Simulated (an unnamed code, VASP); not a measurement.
## Two plane-wave programs on Pt

File INCAR:

```
SYSTEM = Pt
PREC = Accurate
ENCUT = 520
EDIFF = 1E-7
ISMEAR = 0
SIGMA = 0.15
LREAL = .False.
LASPH = .True.
NELM = 80
ALGO = Fast
ISIF = 2
LWAVE = .False.
LCHARG = .True.
GGA = CA
LELF = .True.
LVHAR = .True.
NBANDS = 28
```

File KPOINTS:

```
regular mesh
0
Gamma
  18 18 6
  0 0 0
```

File POSCAR:

```
Pt
1.0
    2.7082945870      0.0000000000      0.0000000000
   -1.3541472935      2.3454519133      0.0000000000
    0.0000000000      0.0000000000      9.3530207388
Pt
4
Direct
    0.6943798761      0.3887597521      0.3750000000
    0.6943798761      0.3887597521      0.8750000000
    0.3056201239      0.6112402479      0.1250000000
    0.3056201239      0.6112402479      0.6250000000
```

Input for the unnamed code:

```yaml
crystal:
  lattice:
    - [2.708294587, 0.0, 0.0]
    - [-1.3541472935, 2.3454519133, 0.0]
    - [0.0, 0.0, 9.3530207388]
  atoms:
    - { symbol: Pt, position: [0.6943798761, 0.3887597521, 0.375] }
    - { symbol: Pt, position: [0.6943798761, 0.3887597521, 0.875] }
    - { symbol: Pt, position: [0.3056201239, 0.6112402479, 0.125] }
    - { symbol: Pt, position: [0.3056201239, 0.6112402479, 0.625] }
basis:
  ecutwfc: 420
kpoints:
  mp_grid: { grid: [18, 18, 6] }
hamiltonian:
  xc: lda
  pseudopotentials: { kind: paw, paw: { folder: soft_1 } }
scf:
  occupations: { method: gaussian, width: 0.15 }
output:
  forces: true
  stress: true
  eigenvalues: true
```

Change from the starting cell: mode 1 frozen in at +0.000 Å and mode 2 at +0.130 Å (largest displacements).

Alike in both runs: task single point; functional LDA; k mesh 18 × 18 × 6; occupations gaussian, width 0.15 eV; no spin polarisation.

|  | VASP | unnamed code |
| --- | --- | --- |
| version | VASP 6.6.1 | unnamed code |
| potentials or method | VASP PAW LDA potentials, release 64 (Pt) | scalar-relativistic, plane waves, PAW |
| plane-wave cutoff (eV) | 520 | 420 |
| valence electrons in the cell | 40 | 72 |

```csv
,VASP,unnamed code,unnamed code less VASP
gap on the k mesh at the Fermi level (eV),none,none,-
pressure (GPa),1.2,0.4,-0.78
"traceless stress, the component that is largest in VASP (GPa)",0.22,0.47,+0.253
rms of the force components (eV/Å),0.086,0.092,+0.0057
```

The unnamed code warns that its potentials were made for another functional, while VASP's fit it. LDA's correlation is that of Perdew and Zunger in VASP and of Perdew and Wang (1992) in the unnamed code. Atom by atom the forces differ by 0.006 eV/Å (rms over components). A gap of «none» marks a metal or a gap that the smearing closes. VASP's potentials hold 40 valence electrons a cell and the unnamed code's 72, so a difference there can come from the potentials and not from the codes.

Neither program's run includes spin-orbit coupling.

Cost of the runs:

|  | unnamed code | VASP |
| --- | --- | --- |
| wall time | 10 s | not given |
| run on | 4 threads | 1 core |
| processor | Arm Neoverse V1 | AMD EPYC 7R43 (Zen 3) |
| launch command | `dft run input.yaml --threads 4 --pin off --max-ram 8192MiB --backend cpu --events-out ev --progress --plain --runs-dir out` | `mpirun -np 1 vasp_std > vasp.out` |

Each time is that of a single run on a host shared with other jobs, which can slow it. A run may also have computed things that aren't shown. The unnamed code was a development build.
